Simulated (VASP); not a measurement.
Here is a VASP 6.6.1 calculation.

The input INCAR:

```
SYSTEM = BN
ALGO = Normal
EDIFF = 1E-6
ENCUT = 520
GGA = PS
ISIF = 2
ISMEAR = 0
LASPH = .True.
LCHARG = .True.
LELF = .True.
LREAL = .False.
LVHAR = .True.
LWAVE = .False.
NBANDS = 26
NELM = 100
PREC = Accurate
SIGMA = 0.05
```

The input KPOINTS:

```
k-points
0
Gamma
  6 6 10
  0 0 0
```

Contents of POSCAR:

```
BN
1.0
    4.2663000000      0.0000000000      0.0000000000
    0.0000000000      4.2663000000      0.0000000000
    0.0000000000      0.0000000000      2.4619000000
B N
4 4
Direct
    0.1741337327      0.8258662673      0.5000000000
    0.3258662673      0.3258662673      0.0000000000
    0.6741337327      0.6741337327      0.0000000000
    0.8258662673      0.1741337327      0.5000000000
    0.8123909516      0.8123909516      0.5000000000
    0.3123909516      0.6876090484      0.0000000000
    0.6876090484      0.3123909516      0.0000000000
    0.1876090484      0.1876090484      0.5000000000
```

Potentials or basis: VASP PAW PBE potentials, release 64 (B, N).

Launch:

```sh
$ cat potpaw_PBE.64/B/POTCAR potpaw_PBE.64/N/POTCAR > POTCAR
$ mpirun -np 1 vasp_std > vasp.out
```

Q: Estimate the largest force.

A: 0.208 eV/Å.

Q: Predict the band gap on the k mesh.

A: 4.48 eV (least direct gap 5.72 eV).

Q: Estimate the pressure.

A: 40.5 GPa.

Forces in eV/Å, atoms in the order of the input:
```
B   -0.045  0.045  0.000
B    0.045  0.045  0.000
B   -0.045 -0.045  0.000
B    0.045 -0.045  0.000
N   -0.147 -0.147  0.000
N   -0.147  0.147  0.000
N    0.147 -0.147  0.000
N    0.147  0.147  0.000
```

Caveat: the stress differs along the axes, from 39 to 44 GPa; the PAW data sets were made with another functional, which shifts forces and pressure a little. A k mesh can miss the band edges.

The PBEsol single point behind this (8 atoms in its input) took 49 s of wall time on one MPI rank of Intel Xeon Platinum 8375C (Ice Lake). The host was shared with other jobs.
